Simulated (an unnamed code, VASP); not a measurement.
## Two plane-wave programs on AgCl6

```xyz
7
Lattice="7.2457 0.0000 0.0000 0.0000 7.2457 0.0000 0.0000 0.0000 7.2457" Properties=species:S:1:pos:R:3 pbc="T T T"
Ag    0.0000    0.0000    0.0000
Cl    1.0278    3.6229    3.6229
Cl    3.6229    1.0278    3.6229
Cl    6.2180    3.6229    3.6229
Cl    3.6229    6.2180    3.6229
Cl    3.6229    3.6229    1.0278
Cl    3.6229    3.6229    6.2180
```

Change from the starting cell: species swapped into the GdB6 type (Pm-3m, No. 221).

Alike in both runs: functional PBE; k mesh 4 × 4 × 4; occupations gaussian, width 0.1 eV; no spin polarisation.

The unnamed code relaxed the structure, and its values are those at the end. VASP's run is a single point on that final structure, the one shown.

|  | VASP | unnamed code |
| --- | --- | --- |
| version | VASP 6.6.1 | unnamed code |
| potentials or method | VASP PAW PBE potentials, release 64 (Ag_sv_GW, Cl) | scalar-relativistic, plane waves, PAW |
| plane-wave cutoff (eV) | 630 | 420 |
| valence electrons in the cell | 61 | 61 |

VASP gave:

* gap on the k mesh at the Fermi level (eV): none
* pressure (GPa): -0.1
* rms of the force components (eV/Å): 0.084

Problem. Which values does the unnamed code return?

Solution. gap on the k mesh at the Fermi level (eV): none; pressure (GPa): 0.0; rms of the force components (eV/Å): 0.001.

A gap of «none» marks a metal or a gap that the smearing closes.

Time and hardware:

|  | unnamed code | VASP |
| --- | --- | --- |
| wall time | 73 s | not given |
| run on | 1 thread | 1 core |
| processor | Arm Neoverse V2 | Intel Xeon Platinum 8488C (Sapphire Rapids) |
| launch command | `dft run input.yaml --threads 1 --pin off --max-ram 2048MiB --backend cpu --events-out ev --progress --plain --runs-dir out` | `mpirun -np 1 vasp_std > vasp.out` |

Each time is that of a single run on a host shared with other jobs, which can slow it. The unnamed code's time covers its whole relaxation, of 12 steps. The unnamed code was a development build.
